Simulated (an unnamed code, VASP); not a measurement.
# One calculation of SrTiO3, two programs

```xyz
5
Lattice="3.9311 0.0000 0.0000 0.0000 3.9311 0.0000 0.0000 0.0000 3.9311" Properties=species:S:1:pos:R:3 pbc="T T T"
Sr    1.9656    1.9656    1.9656
Ti    0.0000    0.0000    0.0000
O     1.9656    0.0000    0.0000
O     0.0000    1.9656    0.0000
O     0.0000    0.0000    1.9656
```

Alike in both runs: task relaxation of the atoms; functional PBEsol; k mesh 6 × 6 × 6; occupations fermi-dirac, width 0.02 eV; no spin polarisation.

|  | VASP | unnamed code |
| --- | --- | --- |
| version | VASP 6.6.1 | unnamed code |
| potentials or method | VASP PAW PBE potentials, release 64 (Sr_sv, Ti_sv, O) | plane-wave PAW, scalar-relativistic |
| plane-wave cutoff (eV) | 520 | 420 |
| valence electrons in the cell | 40 | 40 |

VASP gave:

* gap on the k mesh at the Fermi level, each at its own relaxed structure (eV): 1.77

**Question.** What did the unnamed code give for the same quantities?

**Answer.** gap on the k mesh at the Fermi level, each at its own relaxed structure (eV): 1.80.

VASP's potentials were made for PBE, not for PBEsol. The unnamed code's warnings: stress scf threshold loose.

Noted on VASP's run: the relaxation stopped at its first step, so nothing moved.

Cost of the runs:

|  | VASP | unnamed code |
| --- | --- | --- |
| wall time | not given | 18 s |
| run on | 1 core | 1 thread |
| processor | virtual AMD Turin | Intel Xeon at 2.6 GHz (Ice Lake) |
| launch command | `mpirun -np 1 vasp_std > vasp.out` | `dft run input.yaml --threads 1 --pin off --max-ram 2560MiB --backend cpu --events-out ev --progress --plain --runs-dir out` |

Each time is that of a single run on a shared host, so it is rough. The unnamed code's time covers its whole relaxation. The unnamed code was a development build. These times show the scale of the cost.
